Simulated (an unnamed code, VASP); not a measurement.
Two plane-wave programs on MgSnO2

```
CELL_PARAMETERS angstrom
3.70000 0.00000 0.00000
0.00000 3.70000 0.00000
0.00000 0.00000 4.40000
ATOMIC_POSITIONS crystal
Mg 0.50000 0.50000 0.80000
Sn 0.00000 0.00000 0.28000
O 0.00000 0.50000 0.00000
O 0.50000 0.00000 0.00000
```

Alike in both runs: task relaxation of cell and atoms; functional PBE; k mesh 4 × 4 × 3; occupations gaussian, width 0.15 eV; no spin polarisation.

|  | VASP | unnamed code |
| --- | --- | --- |
| version | VASP 6.6.1 | unnamed code |
| potentials or method | VASP PAW PBE potentials, release 64 (Mg, Sn_d, O) | scalar-relativistic, plane waves, PAW |
| plane-wave cutoff (eV) | 600 | 420 |
| valence electrons in the cell | 28 | 36 |

VASP gave:

```
gap on the k mesh at the Fermi level, each at its own relaxed structure (eV)  : 2.13
relaxed volume (Å³/atom)                                                      : 19.65
relaxed length of the cell vector where the two differ most in proportion (Å) : 5.170
```

**Question.** What did the unnamed code give for the same quantities?

**Answer.** gap on the k mesh at the Fermi level, each at its own relaxed structure (eV): 1.97; relaxed volume (Å³/atom): 18.77; relaxed length of the cell vector where the two differ most in proportion (Å): 4.949.

VASP's potentials hold 28 valence electrons a cell and the unnamed code's 36, so a difference there can come from the potentials and not from the codes.

The k mesh is coarse, so the values compare programs but aren't converged. Noted on VASP's run: the volume moved by over 15 %.

Time and hardware:

- unnamed code: 27 s of wall time on 1 thread of an Intel Xeon at 2.7 GHz, started by `dft run input.yaml --threads 1 --pin off --max-ram 2560MiB --backend cpu --events-out ev --progress --plain --runs-dir out`.

Each time is that of a single run on a shared host, so it is rough. The unnamed code's time covers its whole relaxation, of 10 steps. The unnamed code was a development build. These times show the scale of the cost.
